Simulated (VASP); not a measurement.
Here is a VASP 6.6.1 calculation.

Contents of INCAR:

```
  PREC = Accurate
  ENCUT = 520
  EDIFF = 1E-6
  ISMEAR = 0
  SIGMA = 0.05
  LREAL = F
  LASPH = T
  NELM = 200
  ALGO = Normal
  ISIF = 2
  LWAVE = F
  LCHARG = F
  ISPIN = 2
  MAGMOM = 0 0 0 0 0 0 1
  LORBIT = 11
  LMAXMIX = 4
  LDIPOL = T
  IDIPOL = 3
  DIPOL = 0.5 0.5 0.320
  GGA = PE
  IVDW = 12
  NBANDS = 38
  GGA_COMPAT = F
  NELMDL = -8
```

File KPOINTS:

```
Automatic mesh
0
Gamma
  9 9 1
```

Contents of POSCAR:

```
Hf2ClO4
1.0
    3.5874453701      0.0000000000      0.0000000000
   -1.7937226850      3.1068188252      0.0000000000
    0.0000000000      0.0000000000     21.4612281329
O Hf Cl
4 2 1
Direct
    0.0000000000      0.0000000000      0.1863826234
    0.3333333333      0.6666666667      0.2546251504
    0.6666666667      0.3333333333      0.3182215794
    0.0000000000      0.0000000000      0.3895969085
    0.6666666667      0.3333333333      0.2205038869
    0.3333333333      0.6666666667      0.3527665830
    0.3333333333      0.6666666667      0.5200647448
```

Potentials or basis: VASP PAW PBE potentials, release 64 (O, Hf_pv, Cl).

Command:

```sh
$ cat potpaw_PBE.64/O/POTCAR potpaw_PBE.64/Hf_pv/POTCAR potpaw_PBE.64/Cl/POTCAR > POTCAR
$ mpirun -np 1 vasp_std > vasp.out
```

**Question.** Estimate the largest force.

**Answer.** 0.655 eV/Å.

**Question.** Estimate the site moments.

**Answer.** O +0.00, +0.01, +0.02, +0.06; Hf -0.00, -0.01; Cl +0.70 μB.

Forces in eV/Å, atoms in the order of the input:
```
O    0.000  0.000 -0.508
O    0.000  0.000  0.186
O    0.000  0.000 -0.117
O    0.000  0.000 -0.572
Hf   0.000  0.000  0.554
Hf   0.000  0.000  0.655
Cl   0.000  0.000 -0.198
```

Run time: the PBE+D3(BJ) single point behind this (7 atoms in its input) took 8.4 min (wall time) on one MPI rank of Intel Xeon Platinum 8488C (Sapphire Rapids). The host was shared with other jobs.
